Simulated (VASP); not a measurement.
# WS2 (g.pb) in VASP: single point with PBEsol+D4

Aim: the single point of WS2 (g.pb) with PBEsol+D4.

Everything below comes from runs of VASP 6.6.1. Logs are shortened: lines on timing, memory, paths and dates and some standing lists are left out, and cuts for length are marked.

**1. The cell of the first run**

The cell holds a slab with vacuum, 3 atoms: a = 3.131 Å, b = 3.131 Å, c = 25.015 Å, α = 90.00°, β = 90.00°, γ = 120.00°.

**2. Single point, PBEsol+D4**

The input, INCAR:

```
SYSTEM = WS2
ALGO = Normal ; DIPOL = 0.5 0.5 0.645
EDIFF = 1E-6 ; ENCUT = 400
GGA = PS ; GGA_COMPAT = .False.
IDIPOL = 3 ; ISIF = 2
ISMEAR = 0 ; IVDW = 13
LASPH = .True. ; LCHARG = .True.
LDIPOL = .True. ; LELF = .True.
LREAL = .False. ; LVACPOTAV = .True.
LVHAR = .True. ; LWAVE = .False.
NBANDS = 20 ; NELM = 120
NELMDL = -8 ; PREC = Accurate
SIGMA = 0.04
```

The input, KPOINTS:

```
k-points
0
Gamma
  12 12 1
  0 0 0
```

The input, POSCAR:

```
WS2
1.0
    3.1307379637      0.0000000000      0.0000000000
   -1.5653689818      2.7112986091      0.0000000000
    0.0000000000      0.0000000000     25.0152403945
S W
2 1
Direct
    0.6666666667      0.3333333333      0.5807981446
    0.6666666667      0.3333333333      0.7077820755
    0.0000000000      1.0000000000      0.6451845795
```

Potentials or basis: VASP PAW PBE potentials, release 64 (S, W_sv).

On the command line:

```
$ cat potpaw_PBE.64/S/POTCAR potpaw_PBE.64/W_sv/POTCAR > POTCAR
$ mpirun -np 1 vasp_std > vasp.out
```

OUTCAR:

```text
SYSTEM = WS2
   EDIFF = 1E-6
   ENCUT = 400
   GGA = PS
   ISIF = 2
   ISMEAR = 0
   IVDW = 13
   LASPH = .True.
   LREAL = .False.
   NELM = 120
   NELMDL = -8
   PREC = Accurate

 ion  position               nearest neighbor table
   1  0.667  0.333  0.581-   3 2.42   3 2.42   3 2.42
   2  0.667  0.333  0.708-   3 2.39   3 2.39   3 2.39
   3  0.000  0.000  0.645-   2 2.39   2 2.39   2 2.39   1 2.42   1 2.42   1 2.42

  LATTYP: Found a hexagonal cell.
 ALAT       =     3.1307379637
 C/A-ratio  =     7.9902057229

  Lattice vectors:

 A1 = (   3.1307379637,   0.0000000000,   0.0000000000)
 A2 = (  -1.5653689818,   2.7112986091,   0.0000000000)
 A3 = (   0.0000000000,   0.0000000000,  25.0152403945)

Analysis of symmetry for initial positions (statically):
=====================================================================
 Subroutine PRICEL returns:
 Original cell was already a primitive cell.

 Routine SETGRP: Setting up the symmetry group for a
 hexagonal supercell.

 Subroutine GETGRP returns: Found  6 space group operations
 (whereof  6 operations were pure point group operations)
 out of a pool of 24 trial point group operations.

The static configuration has the point symmetry C_3v.

Analysis of symmetry for dynamics (positions and initial velocities):
=====================================================================
 Subroutine PRICEL returns:
 Original cell was already a primitive cell.

 Routine SETGRP: Setting up the symmetry group for a
 hexagonal supercell.

 Subroutine GETGRP returns: Found  6 space group operations
 (whereof  6 operations were pure point group operations)
 out of a pool of 24 trial point group operations.

The dynamic configuration has the point symmetry C_3v.

 Subroutine INISYM returns: Found  6 space group operations
 (whereof  6 operations are pure point group operations),
 and found     1 'primitive' translations

----------------------------------------------------------------------------------------

                                     Primitive cell

  volume of cell :     212.3385

  direct lattice vectors                    reciprocal lattice vectors
     3.130737964  0.000000000  0.000000000     0.319413509  0.184413476  0.000000000
    -1.565368982  2.711298609  0.000000000     0.000000000  0.368826951  0.000000000
     0.000000000  0.000000000 25.015240395     0.000000000  0.000000000  0.039975630

  length of vectors
     3.130737964  3.130737964 25.015240395     0.368826951  0.368826951  0.039975630

  position of ions in fractional coordinates (direct lattice)
     0.666666667  0.333333333  0.580798145
     0.666666667  0.333333333  0.707782075
     0.000000000  0.000000000  0.645184579

  ion indices of the primitive-cell ions
   primitive index   ion index
                 1           1
                 2           2
                 3           3

----------------------------------------------------------------------------------------

 KPOINTS: k-points

Automatic generation of k-mesh.
 Grid dimensions read from file:
 generate k-points for:   12   12    1

 Generating k-lattice:

  Cartesian coordinates                     Fractional coordinates (reciprocal lattice)
     0.026617792  0.015367790  0.000000000     0.083333333  0.000000000  0.000000000
     0.000000000  0.030735579  0.000000000     0.000000000  0.083333333  0.000000000
     0.000000000  0.000000000  0.039975630     0.000000000  0.000000000  1.000000000

  Length of vectors
     0.030735579  0.030735579  0.039975630

  Shift w.r.t. Gamma in fractional coordinates (k-lattice)
     0.000000000  0.000000000  0.000000000

 Subroutine IBZKPT returns following result:
 ===========================================

 Found     19 irreducible k-points:

 Following reciprocal coordinates:
            Coordinates               Weight
  0.000000  0.000000  0.000000      1.000000
  0.083333  0.000000  0.000000      6.000000
  0.166667  0.000000  0.000000      6.000000
  0.250000  0.000000  0.000000      6.000000
  0.333333  0.000000  0.000000      6.000000
  0.416667  0.000000  0.000000      6.000000
[... 11 lines left out ...]
  0.333333  0.250000  0.000000     12.000000
  0.333333  0.333333  0.000000      2.000000
   k-points           NKPTS =     19   k-points in BZ     NKDIM =     19   number of bands    NBANDS=     20
   number of dos      NEDOS =    301   number of ions     NIONS =      3
   total plane-waves  NPLWV =  67200
   dimension x,y,z NGX =    20 NGY =   20 NGZ =  168
   dimension x,y,z NGXF=    40 NGYF=   40 NGZF=  336
   ions per type =               2   1
   NGX,Y,Z   is equivalent  to a cutoff of  10.62, 10.62, 11.16 a.u.
   NGXF,Y,Z  is equivalent  to a cutoff of  21.24, 21.24, 22.33 a.u.
 SYSTEM =  WS2
   PREC   = accura    normal or accurate (medium, high low for compatibility)
   ISTART =      0    job   : 0-new  1-cont  2-samecut
   ICHARG =      2    charge: 1-file 2-atom 10-const
   ISPIN  =      1    spin polarized calculation?
   LNONCOLLINEAR =      F non collinear calculations
   LSORBIT =      F    spin-orbit coupling
   LASPH  =      T    aspherical Exc in radial PAW
   ENCUT  =  400.0 eV  29.40 Ry    5.42 a.u.   5.11  5.11 40.79*2*pi/ulx,y,z
   NELM   =    120;   NELMIN=  2; NELMDL= -8     # of ELM steps
   EDIFF  = 0.1E-05   stopping-criterion for ELM
   LREAL  =      F    real-space projection
   EDIFFG = 0.1E-04   stopping-criterion for IOM
   NSW    =      0    number of steps for IOM
   IBRION =     -1    ionic relax: 0-MD 1-quasi-New 2-CG
   NFREE  =      0    steps in history (QN), initial steepest desc. (CG)
   ISIF   =      2    stress and relaxation
   ISYM   =      2    0-nonsym 1-usesym 2-fastsym
   POTIM  = 0.5000    time-step for ionic-motion
   TEBEG  =    0.0;   TEEND  =   0.0 temperature during run
   PSTRESS=    0.0 pullay stress
   NELECT =      26.0000    total number of electrons
   NUPDOWN=      -1.0000    fix difference up-down
   EMIN   =  10.00;   EMAX   =-10.00  energy-range for DOS
   EFERMI =   0.00;   METHOD = LEGACY
   ISMEAR =     0;   SIGMA  =   0.04  broadening in eV -4-tet -1-fermi 0-gaus
   EFERMI_NEDOS =   21; number of points for ismear=-14 and -15
   IALGO  =     38    algorithm
   IMIX   =      4    mixing-type and parameters
     AMIX     =   0.40;   BMIX     =  1.00
     AMIX_MAG =   1.60;   BMIX_MAG =  1.00
  volume/ion in A,a.u.               =      70.78       477.64
  Fermi-wavevector in a.u.,A,eV,Ry     =   0.812936  1.536226  8.991614  0.660865
  Thomas-Fermi vector in A             =   1.922570
   LORBIT       =      0    0 simple, 1 ext, 2 COOP (PROOUT), +10 PAW based schemes
   GGA     = PS    functional components
   LHFCALC =     F    Hartree Fock is set to
   AEXX    =    0.0000 exact exchange contribution
   IVDW    =    13    specifies the selected vdW correction
   LEPSILON=     F    determine dielectric tensor
   LRPA    =     F    only Hartree local field effects (RPA)
 non-spin polarized calculation
 Gauss-broadening in eV      SIGMA  =   0.04
  energy-cutoff  :      400.00
  volume of cell :      212.34
 maximum number of plane-waves:      3883
   NGX = 11   NGY = 11   NGZ = 81

 dipolmoment           0.000000      0.000000     -0.001241 electrons x Angstroem

 number of electron      26.0000007 magnetization

 dipolmoment           0.000000      0.000000      0.001093 electrons x Angstroem

 Free energy of the ion-electron system (eV)
  ---------------------------------------------------
  ext. energy  EPLUGINS =         0.00000000
  ---------------------------------------------------
  free energy    TOTEN  =       -25.23241389 eV

  energy without entropy =      -25.23241389  energy(sigma->0) =      -25.23241389

 E-fermi :  -2.1246     XC(G=0):  -3.1635

 val. band max:       -2.5499863462   @ k =   0.3333   0.3333   0.0000
 cond. band min:      -0.6252505240   @ k =   0.1667   0.1667   0.0000
 fundamental gap:      1.9247358222
 Fermi energy:        -2.1246218270

 k-point     1 :       0.0000    0.0000    0.0000
  band No.  band energies     occupation
      1     -76.4675      2.00000
      2     -40.7494      2.00000
      3     -40.5328      2.00000
      4     -40.5328      2.00000
      5     -17.4385      2.00000
      6     -15.8129      2.00000
[... 12 lines left out ...]
     19       2.8256      0.00000
     20       3.1119      0.00000

 k-point     2 :       0.0833    0.0000    0.0000
  band No.  band energies     occupation
      1     -76.4660      2.00000
      2     -40.7445      2.00000
      3     -40.5600      2.00000
      4     -40.5391      2.00000
      5     -17.3161      2.00000
      6     -15.7649      2.00000
[... 12 lines left out ...]
     19       2.9697      0.00000
     20       3.3691      0.00000

 k-point     3 :       0.1667    0.0000    0.0000
  band No.  band energies     occupation
      1     -76.4621      2.00000
      2     -40.7311      2.00000
      3     -40.6338      2.00000
      4     -40.5563      2.00000
      5     -16.9668      2.00000
      6     -15.6282      2.00000
[... 12 lines left out ...]
     19       3.3865      0.00000
     20       3.8380      0.00000

 k-point     4 :       0.2500    0.0000    0.0000
  band No.  band energies     occupation
      1     -76.4568      2.00000
      2     -40.7332      2.00000
      3     -40.7126      2.00000
      4     -40.5796      2.00000
      5     -16.4451      2.00000
      6     -15.4257      2.00000
[... 314 lines left out ...]
 k-point    18 :       0.3333    0.2500    0.0000
  band No.  band energies     occupation
      1     -76.4442      2.00000
      2     -40.8589      2.00000
      3     -40.7412      2.00000
      4     -40.6690      2.00000
      5     -14.9054      2.00000
      6     -14.7708      2.00000
[... 12 lines left out ...]
     19       5.2690      0.00000
     20       6.6205      0.00000

 k-point    19 :       0.3333    0.3333    0.0000
  band No.  band energies     occupation
      1     -76.4435      2.00000
      2     -40.8267      2.00000
      3     -40.7899      2.00000
      4     -40.6666      2.00000
      5     -14.8210      2.00000
      6     -14.7008      2.00000
[... 12 lines left out ...]
     19       4.6876      0.00000
     20       6.8026      0.00000

------------------------ aborting loop because EDIFF is reached ----------------------------------------

  DFT-D4 for vdW energy calculation

  Edisp (eV):   -0.52366

  FORCE on cell =-STRESS in cart. coord.  units (eV):
  Direction    XX          YY          ZZ          XY          YZ          ZX
  --------------------------------------------------------------------------------------
  -------------------------------------------------------------------------------------
  Total      -0.36070    -0.36070    -1.09253    -0.00000     0.00000     0.00000
  in kB      -2.72161    -2.72161    -8.24360    -0.00000     0.00000     0.00000
  external pressure =       -4.56 kB  Pullay stress =        0.00 kB

 VOLUME and BASIS-vectors are now :
 -----------------------------------------------------------------------------
  energy-cutoff  :      400.00
  volume of cell :      212.34
      direct lattice vectors                 reciprocal lattice vectors
     3.130737964  0.000000000  0.000000000     0.319413509  0.184413476  0.000000000
    -1.565368982  2.711298609  0.000000000     0.000000000  0.368826951  0.000000000
     0.000000000  0.000000000 25.015240395     0.000000000  0.000000000  0.039975630

 POSITION                                       TOTAL-FORCE (eV/Angst)
 -----------------------------------------------------------------------------------
      1.56537      0.90377     14.52881         0.000000     -0.000000      0.699336
      1.56537      0.90377     17.70534         0.000000     -0.000000      0.032950
      0.00000      0.00000     16.13945        -0.000000      0.000000     -0.732285
 -----------------------------------------------------------------------------------
    total drift:                                0.000000     -0.000000     -0.000467

  FREE ENERGIE OF THE ION-ELECTRON SYSTEM (eV)
  ---------------------------------------------------
  free  energy   TOTEN  =       -25.7560739808 eV

  energy  without entropy=      -25.7560739808  energy(sigma->0) =      -25.75607398

 vacuum level on the upper side and lower side of the slab         3.124         3.101
```

Run time: 2.1 min. Hardware: 1 thread of Intel Xeon 8259CL, shared host; peak memory 0.25 GiB.

Results:

- Free energy: -25.7561 eV
- Largest force: 0.732 eV/Å
- Band gap on the k mesh: 1.92 eV, indirect (least direct gap 2.05 eV)
- Dispersion energy per atom: -0.175 eV

Forces in eV/Å, atoms in the order of the input:
```
S    0.000  0.000  0.699
S    0.000  0.000  0.033
W    0.000  0.000 -0.732
```

Levels at points of the mesh, in eV from the valence-band top:
| k point | band 10 | band 11 | band 12 | band 13 | band 14 | band 15 | band 16 | band 17 |
| --- | --- | --- | --- | --- | --- | --- | --- | --- |
| (0.00, 0.00, 0.00) | -2.31 | -1.46 | -1.46 | -0.26 | 2.97 | 2.97 | 3.17 | 3.17 |
| (0.50, 0.00, 0.00) | -3.36 | -2.29 | -1.10 | -0.99 | 3.09 | 3.42 | 4.04 | 4.79 |

Caveat: the PAW data sets were made with another functional, which shifts forces and pressure a little; spin-orbit coupling is left out, which moves the levels of the heavy elements.
